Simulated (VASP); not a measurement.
# TaN (P4/nmm) in VASP: single point with PBE+U

Aim: the single point of TaN with PBE+U.

All numbers are computed with VASP 6.6.1; they aren't measurements. Logs are shortened: lines on timing, memory, paths and dates and some standing lists are left out, and cuts for length are marked.

### 1 The cell of the first run

The structure is tetragonal, space group P4/nmm (No. 129). Conventional cell: a = 3.399 Å, b = 3.399 Å, c = 4.977 Å, α = 90.00°, β = 90.00°, γ = 90.00°. Within 2.9 Å of Ta (site symmetry -4m2) lie 4 N at 2.16 Å and 4 Ta at 2.40 Å. Within 2.9 Å of N (site symmetry 4mm) lie 4 Ta at 2.16 Å.

### 2 Single point, PBE+U, collinear spin, zero start

Contents of INCAR:

```
SYSTEM = TaN
  PREC = Accurate
  ENCUT = 700
  EDIFF = 1E-6
  ISMEAR = 0
  SIGMA = 0.05
  LREAL = .FALSE.
  LASPH = .TRUE.
  NELM = 200
  ALGO = Normal
  ISIF = 2
  LWAVE = .FALSE.
  LCHARG = .TRUE.
  ISPIN = 2
  MAGMOM = 0 0 0 0
  LORBIT = 11
  LMAXMIX = 4
  LDAU = .TRUE.
  LDAUTYPE = 2
  LDAUL = 2 -1
  LDAUU = 4 0
  LDAUJ = 0 0
  LDAUPRINT = 1
  GGA = PE
  LELF = .TRUE.
  LVHAR = .TRUE.
  NBANDS = 30
  GGA_COMPAT = .FALSE.
```

Contents of KPOINTS:

```
Automatic mesh
0
G
  6 6 4
  0 0 0
```

Contents of POSCAR:

```
TaN
1.0
    3.3991219400      0.0000000000      0.0000000000
    0.0000000000      3.3991219400      0.0000000000
    0.0000000000      0.0000000000      4.9769636900
Ta N
2 2
Direct
    0.0000000000      0.0000000000      0.0000000000
    0.5000000000      0.5000000000      0.0000000000
    0.5000000000      0.0000000000      0.2670000000
    0.0000000000      0.5000000000      0.7330000000
```

Potentials or basis: VASP PAW PBE potentials, release 64 (Ta_sv_GW, N).

On the command line:

```bash
$ cat potpaw_PBE.64/Ta_sv_GW/POTCAR potpaw_PBE.64/N/POTCAR > POTCAR
$ mpirun -np 1 vasp_std > vasp.out
```

OUTCAR:

```text
SYSTEM = TaN
   PREC = Accurate
   ENCUT = 700
   EDIFF = 1E-6
   ISMEAR = 0
   LREAL = .FALSE.
   LASPH = .TRUE.
   NELM = 200
   ISIF = 2
   ISPIN = 2
   LORBIT = 11
   GGA = PE

 ion  position               nearest neighbor table
   1  0.000  0.000  0.000-   3 2.16   4 2.16   4 2.16   3 2.16   2 2.40   2 2.40   2 2.40   2 2.40

   2  0.500  0.500  0.000-   3 2.16   4 2.16   3 2.16   4 2.16   1 2.40   1 2.40   1 2.40   1 2.40

   3  0.500  0.000  0.267-   1 2.16   2 2.16   2 2.16   1 2.16
   4  0.000  0.500  0.733-   1 2.16   2 2.16   1 2.16   2 2.16

  LATTYP: Found a simple tetragonal cell.
 ALAT       =     3.3991219400
 C/A-ratio  =     1.4641909816

  Lattice vectors:

 A1 = (   3.3991219400,   0.0000000000,   0.0000000000)
 A2 = (   0.0000000000,   3.3991219400,   0.0000000000)
 A3 = (   0.0000000000,   0.0000000000,   4.9769636900)

Analysis of symmetry for initial positions (statically):
=====================================================================
 Subroutine PRICEL returns:
 Original cell was already a primitive cell.

 Routine SETGRP: Setting up the symmetry group for a
 simple tetragonal supercell.

 Subroutine GETGRP returns: Found 16 space group operations
 (whereof  8 operations were pure point group operations)
 out of a pool of 16 trial point group operations.

The static configuration has the point symmetry D_2d.
 The point group associated with its full space group is D_4h.

Analysis of symmetry for dynamics (positions and initial velocities):
=====================================================================
 Subroutine PRICEL returns:
 Original cell was already a primitive cell.

 Routine SETGRP: Setting up the symmetry group for a
 simple tetragonal supercell.

 Subroutine GETGRP returns: Found 16 space group operations
 (whereof  8 operations were pure point group operations)
 out of a pool of 16 trial point group operations.

The dynamic configuration has the point symmetry D_2d.
 The point group associated with its full space group is D_4h.

Analysis of structural, dynamic, and magnetic symmetry:
=====================================================================
 Subroutine PRICEL returns:
 Original cell was already a primitive cell.

 Routine SETGRP: Setting up the symmetry group for a
 simple tetragonal supercell.

 Subroutine GETGRP returns: Found 16 space group operations
 (whereof  8 operations were pure point group operations)
 out of a pool of 16 trial point group operations.

The overall configuration has the point symmetry D_2d.
 The point group associated with its full space group is D_4h.

 Subroutine INISYM returns: Found 16 space group operations
 (whereof  8 operations are pure point group operations),
 and found     1 'primitive' translations

----------------------------------------------------------------------------------------

                                     Primitive cell

  volume of cell :      57.5040
[... 147 lines left out ...]

spin component  2

  0.4434 -0.0000 -0.0000 -0.0000 -0.0000
 -0.0000  0.2501  0.0000 -0.0000 -0.0000
 -0.0000  0.0000  0.1674 -0.0000  0.0000
 -0.0000 -0.0000 -0.0000  0.2501 -0.0000
 -0.0000 -0.0000  0.0000 -0.0000  0.2544

 occupancies and eigenvectors

  o =  0.1674  v =  0.0000  0.0000  1.0000 -0.0000 -0.0000  0.0000  0.0000  0.0000  0.0000  0.0000      0.0000  0.0000  0.0000  0.0000  0.0000  0.0000  0.0000  0.0000  0.0000  0.0000
  o =  0.1674  v =  0.0000  0.0000  0.0000  0.0000  0.0000  0.0000 -0.0000  1.0000  0.0000 -0.0000      0.0000  0.0000  0.0000  0.0000  0.0000  0.0000  0.0000  0.0000  0.0000  0.0000
  o =  0.2501  v =  0.0000  0.0000  0.0000  0.0000  0.0000  0.0000 -0.6798  0.0000 -0.7334 -0.0000      0.0000  0.0000  0.0000  0.0000  0.0000  0.0000  0.0000  0.0000  0.0000  0.0000
  o =  0.2501  v =  0.0000  0.0000  0.0000  0.0000  0.0000  0.0000  0.7334  0.0000 -0.6798  0.0000      0.0000  0.0000  0.0000  0.0000  0.0000  0.0000  0.0000  0.0000  0.0000  0.0000
  o =  0.2501  v =  0.0000  0.5512 -0.0000 -0.8344 -0.0000  0.0000  0.0000  0.0000  0.0000  0.0000      0.0000  0.0000  0.0000  0.0000  0.0000  0.0000  0.0000  0.0000  0.0000  0.0000
  o =  0.2501  v =  0.0000  0.8344 -0.0000  0.5512 -0.0000  0.0000  0.0000  0.0000  0.0000  0.0000      0.0000  0.0000  0.0000  0.0000  0.0000  0.0000  0.0000  0.0000  0.0000  0.0000
  o =  0.2544  v =  0.0000  0.0000  0.0000  0.0000  0.0000  0.0000 -0.0000  0.0000 -0.0000  1.0000      0.0000  0.0000  0.0000  0.0000  0.0000  0.0000  0.0000  0.0000  0.0000  0.0000
  o =  0.2544  v =  0.0000  0.0000  0.0000  0.0000  1.0000  0.0000  0.0000  0.0000  0.0000  0.0000      0.0000  0.0000  0.0000  0.0000  0.0000  0.0000  0.0000  0.0000  0.0000  0.0000
  o =  0.4434  v =  0.0000  0.0000  0.0000  0.0000  0.0000  1.0000  0.0000  0.0000  0.0000  0.0000      0.0000  0.0000  0.0000  0.0000  0.0000  0.0000  0.0000  0.0000  0.0000  0.0000
  o =  0.4434  v =  1.0000  0.0000  0.0000  0.0000  0.0000  0.0000  0.0000  0.0000  0.0000  0.0000      0.0000  0.0000  0.0000  0.0000  0.0000  0.0000  0.0000  0.0000  0.0000  0.0000

atom =   2  type =  1  l = 2

 onsite density matrix

spin component  1

  0.4434 -0.0000  0.0000 -0.0000  0.0000
 -0.0000  0.2501  0.0000  0.0000 -0.0000
  0.0000  0.0000  0.1674 -0.0000 -0.0000
 -0.0000  0.0000 -0.0000  0.2501 -0.0000
  0.0000 -0.0000 -0.0000 -0.0000  0.2544

spin component  2

  0.4434 -0.0000 -0.0000 -0.0000  0.0000
 -0.0000  0.2501  0.0000 -0.0000 -0.0000
 -0.0000  0.0000  0.1674  0.0000 -0.0000
 -0.0000 -0.0000  0.0000  0.2501  0.0000
  0.0000 -0.0000 -0.0000  0.0000  0.2544

 occupancies and eigenvectors

  o =  0.1674  v =  0.0000  0.0000 -1.0000  0.0000  0.0000  0.0000  0.0000  0.0000  0.0000  0.0000      0.0000  0.0000  0.0000  0.0000  0.0000  0.0000  0.0000  0.0000  0.0000  0.0000
  o =  0.1674  v =  0.0000  0.0000  0.0000  0.0000  0.0000  0.0000  0.0000 -1.0000  0.0000 -0.0000      0.0000  0.0000  0.0000  0.0000  0.0000  0.0000  0.0000  0.0000  0.0000  0.0000
  o =  0.2501  v =  0.0000  0.0000  0.0000  0.0000  0.0000  0.0000 -0.0169  0.0000 -0.9999 -0.0000      0.0000  0.0000  0.0000  0.0000  0.0000  0.0000  0.0000  0.0000  0.0000  0.0000
  o =  0.2501  v =  0.0000  0.0000  0.0000  0.0000  0.0000  0.0000 -0.9999 -0.0000  0.0169 -0.0000      0.0000  0.0000  0.0000  0.0000  0.0000  0.0000  0.0000  0.0000  0.0000  0.0000
  o =  0.2501  v =  0.0000 -0.8515  0.0000  0.5243 -0.0000  0.0000  0.0000  0.0000  0.0000  0.0000      0.0000  0.0000  0.0000  0.0000  0.0000  0.0000  0.0000  0.0000  0.0000  0.0000
  o =  0.2501  v =  0.0000  0.5243  0.0000  0.8515  0.0000  0.0000  0.0000  0.0000  0.0000  0.0000      0.0000  0.0000  0.0000  0.0000  0.0000  0.0000  0.0000  0.0000  0.0000  0.0000
  o =  0.2544  v =  0.0000  0.0000  0.0000  0.0000  0.0000  0.0000  0.0000  0.0000  0.0000 -1.0000      0.0000  0.0000  0.0000  0.0000  0.0000  0.0000  0.0000  0.0000  0.0000  0.0000
  o =  0.2544  v =  0.0000  0.0000 -0.0000  0.0000 -1.0000  0.0000  0.0000  0.0000  0.0000  0.0000      0.0000  0.0000  0.0000  0.0000  0.0000  0.0000  0.0000  0.0000  0.0000  0.0000
  o =  0.4434  v =  0.0000  0.0000  0.0000  0.0000  0.0000  1.0000  0.0000  0.0000  0.0000  0.0000      0.0000  0.0000  0.0000  0.0000  0.0000  0.0000  0.0000  0.0000  0.0000  0.0000
  o =  0.4434  v =  1.0000  0.0000  0.0000  0.0000  0.0000  0.0000  0.0000  0.0000  0.0000  0.0000      0.0000  0.0000  0.0000  0.0000  0.0000  0.0000  0.0000  0.0000  0.0000  0.0000

 number of electron      35.9999997 magnetization       0.0000024

 Free energy of the ion-electron system (eV)
  ---------------------------------------------------
  ext. energy  EPLUGINS =         0.00000000
  ---------------------------------------------------
  free energy    TOTEN  =       -33.33252748 eV

  energy without entropy =      -33.32861103  energy(sigma->0) =      -33.33056926

 E-fermi :   7.3073     XC(G=0): -11.3363

 val. band max:        7.3033526211   @ k =   0.1667   0.1667   0.0000
 cond. band min:       7.3109161149   @ k =   0.3333   0.3333   0.2500
 fundamental gap:      0.0075634938
 Fermi energy:         7.3072666053

 spin component 1

 k-point     1 :       0.0000    0.0000    0.0000
  band No.  band energies     occupation
      1     -61.3303      1.00000
      2     -60.5804      1.00000
      3     -29.0851      1.00000
      4     -29.0851      1.00000
      5     -28.0608      1.00000
      6     -27.0653      1.00000
[... 1577 lines left out ...]
     29      17.0632      0.00000
     30      17.0632      0.00000

 [... further k-points ...]

------------------------ aborting loop because EDIFF is reached ----------------------------------------

  FORCE on cell =-STRESS in cart. coord.  units (eV):
  Direction    XX          YY          ZZ          XY          YZ          ZX
  --------------------------------------------------------------------------------------
  -------------------------------------------------------------------------------------
  Total       28.8779964     28.8779964     -5.6769070      0.0000000     -0.0000000      0.0000000
  in kB      804.5993511    804.5993511   -158.1701029      0.0000000     -0.0000000      0.0000000
  external PRESSURE =     483.6761998 kB  Pullay stress =       0.0000000 kB

 VOLUME and BASIS-vectors are now :
 -----------------------------------------------------------------------------
  energy-cutoff  :      700.00
  volume of cell :       57.50
      direct lattice vectors                 reciprocal lattice vectors
     3.399121940  0.000000000  0.000000000     0.294193623  0.000000000  0.000000000
     0.000000000  3.399121940  0.000000000     0.000000000  0.294193623  0.000000000
     0.000000000  0.000000000  4.976963690     0.000000000  0.000000000  0.200925717

 POSITION                                       TOTAL-FORCE (eV/Angst)
 -----------------------------------------------------------------------------------
      0.00000      0.00000      0.00000         0.000000     -0.000000      0.000000
      1.69956      1.69956      0.00000        -0.000000      0.000000      0.000000
      1.69956      0.00000      1.32885         0.000000      0.000000     -2.282510
      0.00000      1.69956      3.64811        -0.000000     -0.000000      2.282510
 -----------------------------------------------------------------------------------
    total drift:                                0.000000      0.000000      0.000000

  FREE ENERGIE OF THE ION-ELECTRON SYSTEM (eV)
  ---------------------------------------------------
  free  energy   TOTEN  =       -33.3325274816 eV

  energy  without entropy=      -33.3286110336  energy(sigma->0) =      -33.33056926

 total charge

# of ion       s       p       d       f       tot
--------------------------------------------------
    1        3.439   6.057   2.676   0.133  12.305
    2        3.439   6.057   2.676   0.133  12.305
    3        1.276   2.350   0.000   0.000   3.627
    4        1.276   2.350   0.000   0.000   3.627
--------------------------------------------------
tot          9.431  16.814   5.352   0.267  31.865

 magnetization (x)

# of ion       s       p       d       f       tot
--------------------------------------------------
    1        0.000   0.000   0.000   0.000   0.000
    2        0.000   0.000   0.000   0.000   0.000
    3        0.000   0.000   0.000   0.000   0.000
    4        0.000   0.000   0.000   0.000   0.000
--------------------------------------------------
tot          0.000   0.000   0.000   0.000   0.000
```

It took 2.1 min on 1 thread of Intel Xeon 6975P-C (Granite Rapids), shared host; peak memory 0.31 GiB.

What came out:

* Free energy: -33.3325 eV
* Pressure: 48.4 GPa
* Largest force: 2.283 eV/Å
* Band gap on the k mesh: zero (filled and empty bands overlap)
* Net moment: 0.00 μB per cell
* Valence electrons inside the program's atomic spheres: Ta 12.30; N 3.63

Forces on the atoms (eV/Å):
```
Ta   0.000  0.000  0.000
Ta   0.000  0.000  0.000
N    0.000  0.000 -2.283
N    0.000  0.000  2.283
```

Levels at points of the mesh, in eV from the Fermi level:
Spin up:
| k point | band 15 | band 16 | band 17 | band 18 | band 19 | band 20 | band 21 | band 22 |
| --- | --- | --- | --- | --- | --- | --- | --- | --- |
| (0.00, 0.00, 0.00) | -4.86 | -2.34 | -2.34 | 0.20 | 1.26 | 2.22 | 3.73 | 5.46 |
| (0.50, 0.00, 0.00) | -3.47 | -3.47 | -0.07 | -0.07 | 0.92 | 0.92 | 2.90 | 2.90 |
| (0.50, 0.50, 0.00) | -2.58 | -2.58 | -1.66 | -1.66 | -0.31 | -0.31 | 3.73 | 3.73 |
| (0.00, 0.00, 0.50) | -4.85 | -2.07 | -2.07 | 1.21 | 1.43 | 1.95 | 4.16 | 5.34 |
| (0.50, 0.00, 0.50) | -3.57 | -3.57 | 0.12 | 0.12 | 0.91 | 0.91 | 2.84 | 2.84 |
| (0.50, 0.50, 0.50) | -2.40 | -2.40 | -1.26 | -1.26 | -0.94 | -0.94 | 3.31 | 3.31 |
Spin down:
```csv
k point,band 15,band 16,band 17,band 18,band 19,band 20,band 21,band 22
"(0.00, 0.00, 0.00)",-4.86,-2.34,-2.34,0.20,1.26,2.22,3.73,5.46
"(0.50, 0.00, 0.00)",-3.47,-3.47,-0.07,-0.07,0.92,0.92,2.90,2.90
"(0.50, 0.50, 0.00)",-2.58,-2.58,-1.66,-1.66,-0.31,-0.31,3.73,3.73
"(0.00, 0.00, 0.50)",-4.85,-2.07,-2.07,1.21,1.43,1.95,4.16,5.34
"(0.50, 0.00, 0.50)",-3.57,-3.57,0.12,0.12,0.91,0.91,2.84,2.84
"(0.50, 0.50, 0.50)",-2.40,-2.40,-1.26,-1.26,-0.94,-0.94,3.31,3.31
```

Eigenvalues of the final occupation matrices:
| site | spin | trace | eigenvalues |
| --- | --- | --- | --- |
| site 1 d | 1 | 1.37 | 0.17 0.25 0.25 0.25 0.44 |
| site 1 d | 2 | 1.37 | 0.17 0.25 0.25 0.25 0.44 |
| site 2 d | 1 | 1.37 | 0.17 0.25 0.25 0.25 0.44 |
| site 2 d | 2 | 1.37 | 0.17 0.25 0.25 0.25 0.44 |

Caveat: the stress differs along the axes, from -16 to 80 GPa; spin-orbit coupling is left out, which moves the levels of the heavy elements; forces of over 1 eV/Å act on the atoms, so gaps and moduli don't describe the material at rest.
